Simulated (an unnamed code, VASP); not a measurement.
## One calculation of LaP, two programs

Contents of INCAR:

```
  PREC = Accurate
  ENCUT = 520
  EDIFF = 1E-8
  ISMEAR = -1
  SIGMA = 0.03
  LREAL = F
  LASPH = T
  NELM = 100
  ALGO = Normal
  ISIF = 2
  LWAVE = F
  LCHARG = F
  LEFG = T
  NBANDS = 15
```

The input KPOINTS:

```
Automatic mesh
0
Gamma
  10 10 10
```

File POSCAR:

```
LaP
1.0
    0.0301250000      3.0275625000      3.0275625000
    3.0275625000      0.0301250000      3.0275625000
    3.0275625000      3.0275625000      0.0301250000
La P
1 1
Direct
    0.0000000000      0.0000000000      0.0000000000
    0.5000000000      0.5000000000      0.5000000000
```

Input for the unnamed code:

```yaml
crystal:
  lattice:
    - [0.030125, 3.0275625, 3.0275625]
    - [3.0275625, 0.030125, 3.0275625]
    - [3.0275625, 3.0275625, 0.030125]
  atoms:
    - { symbol: La, position: [0.0, 0.0, 0.0] }
    - { symbol: P, position: [0.5, 0.5, 0.5] }
kpoints:
  mp_grid: { grid: [10, 10, 10] }
scf:
  occupations: { method: fermi_dirac, width: 0.03 }
hamiltonian:
  xc: lda
  pseudopotentials: { kind: paw }
output:
  forces: true
  stress: true
  eigenvalues: true
  efg: { contact_densities: true }
```

Change from the starting cell: equal xy, yz and zx shear strains of +1 %, PAW files.

Alike in both runs: task electric field gradients; functional LDA; k mesh 10 × 10 × 10; occupations fermi-dirac, width 0.03 eV; no spin polarisation.

|  | VASP | unnamed code |
| --- | --- | --- |
| version | VASP 6.6.1 | unnamed code |
| potentials or method | VASP PAW LDA potentials, release 64 (La, P) | PAW with the unnamed code's default frozen-core files, scalar-relativistic |
| plane-wave cutoff (eV) | 520 | 420 |
| valence electrons in the cell | 16 | 16 |

|  | VASP | unnamed code | unnamed code less VASP |
| --- | --- | --- | --- |
| pressure (GPa) | -3.3 | -3.2 | +0.03 |
| traceless stress, the component that is largest in VASP (GPa) | -0.34 | -0.34 | -0.001 |

LDA's correlation is that of Perdew and Zunger in VASP and of Perdew and Wang (1992) in the unnamed code.

Neither program's run includes spin-orbit coupling.

How long it took:

|  | unnamed code | VASP |
| --- | --- | --- |
| wall time | 5.6 s | not given |
| run on | 1 thread | 1 core |
| processor | Arm Neoverse V2 | Intel Xeon Platinum 8375C (Ice Lake) |
| launch command | `dft run input.yaml --threads 1 --pin off --max-ram 3072MiB --backend cpu --events-out ev --progress --plain --runs-dir out` | `mpirun -np 1 vasp_std > vasp.out` |

Each run was timed once on a shared host, so it is rough. A run may also have computed things that aren't shown. The unnamed code was a development build.
